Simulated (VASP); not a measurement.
LiH: single point with LDA

LiH:

```xyz
2
Lattice="0.0000 2.1451 2.1451 2.1451 0.0000 2.1451 2.1451 2.1451 0.0000" Properties=species:S:1:pos:R:3 pbc="T T T"
Li    0.0000    0.0000    0.0000
H     1.0726    1.0726    1.0726
```

* Program: VASP 6.6.1
* Task: single point
* Functional: LDA
* Potentials or basis: VASP PAW LDA potentials, release 64 (Li_sv, H)
* Cutoff: 750 eV
* k mesh: 4 × 4 × 4
* Occupations: gaussian, width 0.01 eV
* Spin: no spin polarisation

The pressure is -2.3 GPa and the band gap on the k mesh is 3.93 eV (least direct gap 5.05 eV).

Levels at points of the mesh, in eV from the valence-band top:
| k point | band 1 | band 2 | band 3 | band 4 | band 5 | band 6 |
| --- | --- | --- | --- | --- | --- | --- |
| (0.00, 0.00, 0.00) | -42.48 | -3.80 | 13.06 | 16.78 | 16.78 | 16.78 |
| (0.50, 0.00, 0.00) | -42.45 | -1.12 | 3.93 | 14.63 | 14.63 | 15.91 |
| (0.50, 0.50, 0.00) | -42.45 | -0.39 | 6.93 | 9.71 | 10.36 | 10.36 |

It took 2.9 s on 1 thread of Intel(R) Xeon(R) Platinum 8259CL CPU @ 2.50GHz (Skylake/Cascade Lake) (shared host), peak memory 0.13 GiB.

Caveat: the k points lie up to 0.63 Å⁻¹ apart; the structure was generated, so it needn't be the stable form of LiH. A k mesh can miss the band edges.
